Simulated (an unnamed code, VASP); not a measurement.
## Two plane-wave programs on MoIr4

```
Mo Ir
1.0
    -2.84780    2.84780    2.84780
     2.84780   -2.84780    2.84780
     2.84780    2.84780   -2.84780
Mo Ir
1 4
Direct
  0.00000 0.00000 0.00000
  0.00000 0.00000 0.50000
  0.00000 0.50000 0.00000
  0.50000 0.00000 0.00000
  0.50000 0.50000 0.50000
```

Change from the starting cell: species swapped into the CrGa4 type (Im-3m, No. 229).

Alike in both runs: functional PBE; k mesh 10 × 10 × 10; occupations gaussian, width 0.1 eV; no spin polarisation.

The unnamed code relaxed the structure, and its values are those at the end. VASP's run is a single point on that final structure, the one shown.

```csv
,VASP,unnamed code
version,VASP 6.6.1,unnamed code
potentials or method,"VASP PAW PBE potentials, release 64 (Mo_sv, Ir)","scalar-relativistic, plane waves, PAW"
plane-wave cutoff (eV),520,420
valence electrons in the cell,50,82
```

```tsv
	VASP	unnamed code	unnamed code less VASP
gap on the k mesh at the Fermi level (eV)	none	none	-
pressure (GPa)	0.5	0.0	-0.52
```

A gap of «none» marks a metal or a gap that the smearing closes. The functional is the same, so the differences come from potentials, cutoffs and numerics. VASP's potentials hold 50 valence electrons a cell and the unnamed code's 82, so a difference there can come from the potentials and not from the codes.

Neither program's run includes spin-orbit coupling.

Time and hardware:

- unnamed code: 85 s of wall time on 1 thread of an Intel Xeon at 2.5 GHz (Skylake/Cascade Lake), started by `dft run input.yaml --threads 1 --pin off --max-ram 2560MiB --backend cpu --events-out ev --progress --plain --runs-dir out`.

Each time is that of a single run on a host shared with other jobs, which can slow it. The unnamed code's time covers its whole relaxation, of 4 steps. The unnamed code was a development build.
